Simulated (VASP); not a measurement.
Set up this calculation in VASP 6.6.1, as the native input.

```
Task                               : single point
Functional                         : HSE06
Potentials or basis                : VASP PAW PBE potentials, release 64 (Sn_d, O)
Cutoff                             : 520 eV
k mesh                             : 6 × 6 × 1
Occupations                        : gaussian, width 0.01 eV
Spin                               : no spin polarisation
Dipole correction                  : yes
Grid for exact exchange (PRECFOCK) : Normal
Further INCAR settings             : ALGO = Normal; EDIFF = 1e-07; NBANDS = 20
Share of exact exchange            : 0.25
Screening parameter                : 0.2079 1/Å
```

SnO2, a slab with vacuum:

```
Sn O
1.0
     3.03148    0.00000    0.00000
    -1.51574    2.62534    0.00000
     0.00000    0.00000   28.88642
Sn O
1 2
Direct
  0.33333 0.66667 0.31157
  0.66667 0.33333 0.35349
  0.66667 0.33333 0.26964
```

This cell differs from its parent crystal: strain -1.0%.

These files were run (other wordings do the same):

POSCAR

```
SnO2
1.0
    3.0314776121      0.0000000000      0.0000000000
   -1.5157388060      2.6253366231      0.0000000000
    0.0000000000      0.0000000000     28.8864204808
Sn O
1 2
Direct
    0.3333333333      0.6666666667      0.3115650832
    0.6666666667      0.3333333333      0.3534861056
    0.6666666667      0.3333333333      0.2696440608
```

INCAR.step1

```
SYSTEM = SnO2
PREC = Accurate
ENCUT = 520
EDIFF = 1E-5
ISMEAR = 0
SIGMA = 0.01
LREAL = .False.
LASPH = .True.
NELM = 60
ALGO = Normal
ISIF = 2
LWAVE = .True.
LCHARG = .False.
LDIPOL = .True.
IDIPOL = 3
DIPOL = 0.5 0.5 0.312
NBANDS = 20
GGA = PE
```

INCAR.step2

```
SYSTEM = SnO2
PREC = Accurate
ENCUT = 520
EDIFF = 1E-7
ISMEAR = 0
SIGMA = 0.01
LREAL = .False.
LASPH = .True.
NELM = 60
ALGO = Normal
ISIF = 2
LWAVE = .False.
LCHARG = .False.
LDIPOL = .True.
IDIPOL = 3
DIPOL = 0.5 0.5 0.312
GGA = PE
LHFCALC = .True.
HFSCREEN = 0.2079
PRECFOCK = Normal
NBANDS = 20
ISTART = 1
```

KPOINTS

```
Automatic mesh
0
Gamma
  6 6 1
  0 0 0
```

Potentials or basis: VASP PAW PBE potentials, release 64 (Sn_d, O).

The run is started by

```console
$ cat potpaw_PBE.64/Sn_d/POTCAR potpaw_PBE.64/O/POTCAR > POTCAR
$ cp INCAR.step1 INCAR
$ mpirun -np 1 vasp_std > vasp.out
$ cp INCAR.step2 INCAR
$ mpirun -np 1 vasp_std > vasp.out
```

It gave:

```yaml
Largest_force: 0.274 eV/Å
Band_gap_on_the_k_mesh: 2.10 eV (least direct gap 2.80 eV)
```

Caveat: the cell differs from its parent crystal (strain -1.0%); the PAW data sets were made with another functional, which shifts forces and pressure a little; spin-orbit coupling is left out, which moves the levels of the heavy elements.

Wall time 79 min on 1 thread of Intel Xeon 8259CL, with other jobs on the host, peak memory 0.46 GiB.
